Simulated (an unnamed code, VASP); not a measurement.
This is a calculation of Ru for VASP 6.6.1.

POSCAR

```
Ru
1.0
    2.7058000000      0.0000000000      0.0000000000
   -1.3529000000      2.3432915376      0.0000000000
    0.0000000000      0.0000000000      4.2819000000
Ru
2
Direct
    0.6666666667      0.3333333333      0.7500000000
    0.3333333333      0.6666666667      0.2500000000
```

Contents of INCAR.step1:

```
  PREC = Accurate
  ENCUT = 400
  EDIFF = 1E-5
  ISMEAR = -1
  SIGMA = 0.05
  LREAL = F
  LASPH = T
  NELM = 120
  ALGO = Normal
  ISIF = 2
  LWAVE = T
  LCHARG = F
  GGA = PE
  NBANDS = 21
  GGA_COMPAT = F
```

Contents of INCAR.step2:

```
  PREC = Accurate
  ENCUT = 400
  EDIFF = 1E-6
  ISMEAR = -1
  SIGMA = 0.05
  LREAL = F
  LASPH = T
  NELM = 120
  ALGO = Normal
  ISIF = 2
  LWAVE = F
  LCHARG = F
  GGA = PE
  LHFCALC = T
  HFSCREEN = 0.2079
  PRECFOCK = Normal
  ISTART = 1
  NBANDS = 21
  GGA_COMPAT = F
```

The input KPOINTS:

```
Automatic mesh
0
Gamma
  6 6 4
```

Potentials or basis: VASP PAW PBE potentials, release 64 (Ru_pv).

Run with:

```console
$ cat potpaw_PBE.64/Ru_pv/POTCAR > POTCAR
$ cp INCAR.step1 INCAR
$ mpirun -np 1 vasp_std > vasp.out
$ cp INCAR.step2 INCAR
$ mpirun -np 1 vasp_std > vasp.out
```

Problem. Translate it to the unnamed code. Potentials there: unnamed-code PAW.

Solution. As run (the cutoff follows the program's own potentials):

input

```
crystal:
  lattice:
    - [2.7058, 0.0, 0.0]
    - [-1.3529, 2.3432915376, 0.0]
    - [0.0, 0.0, 4.2819]
  atoms:
    - { symbol: Ru, position: [0.6666666667, 0.3333333333, 0.75] }
    - { symbol: Ru, position: [0.3333333333, 0.6666666667, 0.25] }
hamiltonian:
  xc: hse06
  pseudopotentials: { kind: paw }
kpoints:
  mp_grid: { grid: [6, 6, 4] }
scf:
  occupations: { method: fermi_dirac, width: 0.05 }
output:
  forces: true
  stress: true
  eigenvalues: true
```

Both were run:

|  | VASP | unnamed code | unnamed code less VASP |
| --- | --- | --- | --- |
| gap on the k mesh at the Fermi level (eV) | none | none | - |
| pressure (GPa) | -9.1 | -8.8 | +0.27 |
| traceless stress, the component that is largest in VASP (GPa) | -4.76 | -4.90 | -0.145 |

A gap of «none» marks a metal or a gap that the smearing closes. VASP's potentials hold 28 valence electrons a cell and the unnamed code's 32, so a difference there can come from the potentials and not from the codes.

The k mesh is coarse, so the values compare programs but aren't converged.

Time and hardware:

|  | VASP | unnamed code |
| --- | --- | --- |
| wall time | not given | 32 s |
| run on | 1 core | 2 threads |
| processor | Intel Xeon 8259CL | AMD EPYC 7R13 (Zen 3) |
| GPUs | none | 1 NVIDIA H100 GPU |
| launch command | `mpirun -np 1 vasp_std > vasp.out` | not recorded |

Each run was timed once on a host shared with other jobs, which can slow it. A run may also have computed things that aren't shown. The unnamed code was a development build. These times show the scale of the cost.
